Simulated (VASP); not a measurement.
Set up this calculation in VASP 6.6.1, as the native input.

```yaml
Task: single point
Functional: PBE
Potentials_or_basis: VASP PAW PBE potentials, release 64 (Zr_sv, O)
Cutoff: 520 eV
k_mesh: 6 × 6 × 6
Occupations: gaussian, width 0.1 eV
Spin: no spin polarisation
Dipole_correction: no
Further_INCAR_settings: ALGO = Normal; EDIFF = 1e-07; NBANDS = 19
```

The structure of ZrO2 lies in POSCAR:

```
ZrO2
1.0
   -1.6863458800      2.1743808400      2.3851834000
    1.6863458800     -2.1743808400      2.3851834000
    1.6863458800      2.1743808400     -2.3851834000
Zr O
1 2
Direct
    0.0000000000      0.0000000000      0.0000000000
    0.3712390700      0.5000000000      0.8712390700
    0.6287609300      0.5000000000      0.1287609300
```

One way to write it, as run:

INCAR

```
PREC = Accurate ; ENCUT = 520
EDIFF = 1E-7 ; ISMEAR = 0
SIGMA = 0.1 ; LREAL = F
LASPH = T ; NELM = 80
ALGO = Normal ; ISIF = 2
LWAVE = F ; LCHARG = F
GGA = PE ; NBANDS = 19
```

KPOINTS

```
regular mesh
0
Gamma
  6 6 6
```

Potentials or basis: VASP PAW PBE potentials, release 64 (Zr_sv, O).

The run is started by

```sh
$ cat potpaw_PBE.64/Zr_sv/POTCAR potpaw_PBE.64/O/POTCAR > POTCAR
$ mpirun -np 1 vasp_std > vasp.out
```

Results of the run:

```json
{
  "Pressure": "39.4 GPa",
  "Largest force": "25.774 eV/Å",
  "Band gap on the k mesh": "zero (band 12 reaches 10.98 eV, above the bottom of band 13 at 10.00 eV)"
}
```

Caveat: the k points lie up to 0.39 Å⁻¹ apart; the standard files for N, O and F lose accuracy on very short bonds; forces of over 1 eV/Å act on the atoms, so gaps and moduli don't describe the material at rest.

It took 42 s on 1 thread of Intel Xeon 6975P-C, on a shared host, peak memory 0.17 GiB.
